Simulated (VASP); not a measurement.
Ag3BiAs:

```
CELL_PARAMETERS angstrom
4.91881 0.00000 0.00000
0.00000 4.91881 0.00000
0.00000 0.00000 4.91881
ATOMIC_POSITIONS crystal
Ag 0.50000 0.00000 0.00000
Ag 0.00000 0.50000 0.00000
Ag 0.00000 0.00000 0.50000
Bi 0.00000 0.00000 0.00000
As 0.50000 0.50000 0.50000
```

The cell was generated, and may not be a known phase.

```yaml
Program: VASP 6.6.1
Task: relaxation of cell and atoms
Functional: PBE
Potentials_or_basis: VASP PAW PBE potentials, release 64 (Ag, Bi_d, As)
Cutoff: 500 eV
k_mesh: 3 × 3 × 3
Occupations: gaussian, width 0.2 eV
Spin: no spin polarisation
```

At the start: pressure 18.1 GPa; volume 23.80 Å³/atom.

**Question.** How do energy, volume and symmetry change on relaxing?

**Answer.** Over 3 steps the energy falls by 303.9 meV/atom and the volume is 30.60 Å³/atom (+28.6 %); space group Pm-3m (No. 221, to 0.1 Å) before and after.

The path:
```
step  energy change (eV)  largest force (eV/Å)  pressure (GPa)  volume (Å³)
   1              0.0000                0.0000           18.12       119.01
   2             -1.3346                0.0000           -3.00       171.65
   3             -1.5194                0.0000            0.23       153.01
```

Final structure:
```yaml
crystal:
  lattice:
    - [5.34857, 0.00000, 0.00000]
    - [0.00000, 5.34857, 0.00000]
    - [0.00000, 0.00000, 5.34857]
  atoms:
    - { symbol: Ag, position: [0.50000, 0.00000, 0.00000] }
    - { symbol: Ag, position: [0.00000, 0.50000, 0.00000] }
    - { symbol: Ag, position: [0.00000, 0.00000, 0.50000] }
    - { symbol: Bi, position: [0.00000, 0.00000, 0.00000] }
    - { symbol: As, position: [0.50000, 0.50000, 0.50000] }
```

Caveat: the k points lie up to 0.39 Å⁻¹ apart in the final cell, too coarse for converged energies and pressures of a metal; the volume moved by over 15 % at a fixed basis, so the end points are rough.

The PBE cell relaxation behind this (5 atoms in its input) needed 67 s on one MPI rank of Intel Xeon 8481C. Command: `mpirun -np 1 vasp_std > vasp.out`. The host was shared with other jobs.
